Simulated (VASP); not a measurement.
A run of VASP 6.6.1:

Contents of INCAR:

```
SYSTEM = NaHgF3
PREC     = Accurate       ! precision mode
ENCUT    = 600            ! plane-wave cutoff, eV
EDIFF    = 1E-7           ! SCF threshold, eV
ISMEAR   = -1             ! smearing method
SIGMA    = 0.03           ! smearing width, eV
LREAL    = .FALSE.        ! projectors in reciprocal space
LASPH    = .TRUE.         ! aspherical terms in the spheres
NELM     = 120            ! most SCF steps
ALGO     = Normal         ! electronic algorithm
ISIF     = 3              ! what is computed and relaxed
LWAVE    = .FALSE.        ! write WAVECAR
LCHARG   = .FALSE.        ! write CHGCAR
GGA      = PS             ! functional
IBRION   = 2              ! ionic algorithm
NSW      = 100            ! ionic steps
EDIFFG   = -0.01          ! ionic threshold
GGA_COMPAT= .FALSE.      
NELMIN   = 4
```

KPOINTS

```
Automatic mesh
0
G
  6 6 6
  0 0 0
```

File POSCAR:

```
NaHgF3
1.0
    3.5533544400      0.0000000000      0.0000000000
    0.0000000000      3.5533544400      0.0000000000
    0.0000000000      0.0000000000      3.5533544400
Na Hg F
1 1 3
Direct
    0.0000000000      0.0000000000      0.0000000000
    0.5000000000      0.5000000000      0.5000000000
    0.5000000000      0.5000000000      0.0000000000
    0.5000000000      0.0000000000      0.5000000000
    0.0000000000      0.5000000000      0.5000000000
```

Potentials or basis: VASP PAW PBE potentials, release 64 (Na_pv, Hg, F).

Launch:

```sh
$ cat potpaw_PBE.64/Na_pv/POTCAR potpaw_PBE.64/Hg/POTCAR potpaw_PBE.64/F/POTCAR > POTCAR
$ mpirun -np 1 vasp_std > vasp.out
```

Hardware: 1 thread of Intel Xeon 8481C, on a shared host.

Question: Estimate the wall time of this run.

Answer: It took 6.5 min on 1 thread of Intel Xeon 8481C (shared host), peak memory 0.18 GiB. Counts: scf iterations 153, k points 20, ion steps 20.
